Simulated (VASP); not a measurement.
MnZnAgF3 (a cell with a defect), 6 atoms in the cell. The cell holds a defect, 6 atoms: a = 4.107 Å, b = 4.150 Å, c = 4.073 Å, α = 90.46°, β = 89.86°, γ = 91.73°. 

| Item | Value |
| --- | --- |
| Program | VASP 6.6.1 |
| Task | density of states |
| Functional | PBE |
| Potentials or basis | VASP PAW PBE potentials, release 64 (Zn, Ag, F, Mn_pv) |
| Cutoff | 520 eV |
| k mesh | 5 × 4 × 5, shifted |
| Occupations | fermi-dirac, width 0.0459 eV |
| Spin | collinear spin, ferrimagnetic start |
| Starting moments | [0.0, 0.06, -0.01, 0.04, 0.04, 2.21] μB |
| Hubbard terms | Mn d U = 5.42 eV |
| Dipole correction | no |
| k mesh for the DOS | 8 × 6 × 8 |
| Occupations for the DOS | tetrahedron |
| Further INCAR settings | ALGO = Normal; EDIFF = 1e-07 |

Potentials or basis: VASP PAW PBE potentials, release 64 (Zn, Ag, F, Mn_pv).

The run is started by

```sh
$ cat potpaw_PBE.64/Zn/POTCAR potpaw_PBE.64/Ag/POTCAR potpaw_PBE.64/F/POTCAR potpaw_PBE.64/Mn_pv/POTCAR > POTCAR
$ cp INCAR.step1 INCAR
$ cp KPOINTS.step1 KPOINTS
$ mpirun -np 1 vasp_std > vasp.out
$ cp INCAR.step2 INCAR
$ cp KPOINTS.step2 KPOINTS
$ mpirun -np 1 vasp_std > vasp.out
```

Hardware: 1 thread of Intel(R) Xeon(R) Platinum 8488C (Sapphire Rapids) (shared host).

Question: Estimate the wall time of this run.

Answer: It took 13 min on 1 thread of Intel(R) Xeon(R) Platinum 8488C (Sapphire Rapids) (shared host), peak memory 0.77 GiB. Counts: k points 196.
